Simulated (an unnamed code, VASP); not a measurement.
**One calculation of K, two programs**

```xyz
2
Lattice="2.3284 1.3443 7.5666 -2.3284 1.3443 7.5666 0.0000 -2.6886 7.5666" Properties=species:S:1:pos:R:3 pbc="T T T"
K     0.0000    0.0000    5.6750
K     0.0000    0.0000   17.0249
```

Alike in both runs: functional PBEsol; k mesh 12 × 12 × 12; occupations gaussian, width 0.1 eV; no spin polarisation.

The unnamed code relaxed the structure, and its values are those at the end. VASP's run is a single point on that final structure, the one shown.

```csv
,VASP,unnamed code
version,VASP 6.6.1,unnamed code
potentials or method,"VASP PAW PBE potentials, release 64 (K_sv)","scalar-relativistic, plane waves, PAW"
plane-wave cutoff (eV),520,420
valence electrons in the cell,18,18
```

```tsv
	VASP	unnamed code	unnamed code less VASP
gap on the k mesh at the Fermi level (eV)	none	none	-
pressure (GPa)	0.0	0.0	+0.01
```

VASP's potentials were made for PBE, not for PBEsol. A gap of «none» marks a metal or a gap that the smearing closes.
